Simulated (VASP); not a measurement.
Wanted: the native input for a VASP 6.6.1 run.

* Task: single point
* Functional: PBE
* Dispersion: D3(BJ)
* Potentials or basis: VASP PAW PBE potentials, release 64 (Pb_d, As)
* Cutoff: 400 eV
* k mesh: 8 × 8 × 1
* Occupations: methfessel-paxton, width 0.1 eV
* Spin: no spin polarisation
* Dipole correction: yes
* Further INCAR settings: ALGO = Normal; EDIFF = 1e-06; NBANDS = 34; NELMDL = -8

The structure of As2Pb3 (an interface model) lies in POSCAR:

```
As2Pb3
1.0
    3.5708955074      0.0000000000      0.0000000000
   -1.7854477537      3.0924862237      0.0000000000
    0.0000000000      0.0000000000     24.0261925756
Pb As
3 2
Direct
    0.0000000000      0.0000000000      0.2913487011
    0.6666666667      0.3333333333      0.4032352056
    0.3333333333      0.6666666667      0.5205213890
    0.3333333333      0.6666666667      0.6498490065
    1.0000000000      0.0000000000      0.7075692846
```

The input as run:

INCAR

```
PREC = Accurate
ENCUT = 400
EDIFF = 1E-6
ISMEAR = 1
SIGMA = 0.1
LREAL = False
LASPH = True
NELM = 120
ALGO = Normal
ISIF = 2
LWAVE = False
LCHARG = False
LDIPOL = True
IDIPOL = 3
DIPOL = 0.5 0.5 0.515
GGA = PE
IVDW = 12
NBANDS = 34
GGA_COMPAT = False
NELMDL = -8
```

KPOINTS

```
Automatic mesh
0
Gamma
  8 8 1
```

Potentials or basis: VASP PAW PBE potentials, release 64 (Pb_d, As).

Command:

```console
$ cat potpaw_PBE.64/Pb_d/POTCAR potpaw_PBE.64/As/POTCAR > POTCAR
$ mpirun -np 1 vasp_std > vasp.out
```

It gave:

- Largest force: 0.082 eV/Å
- Band gap on the k mesh: zero (bands 26 and 27 overlap by 2.30 eV)
- Dispersion energy per atom: -0.315 eV

Caveat: spin-orbit coupling is left out, which moves the levels of the heavy elements.

It took 2.7 min on 1 thread of Intel Xeon 8259CL, on a shared host, peak memory 0.28 GiB.
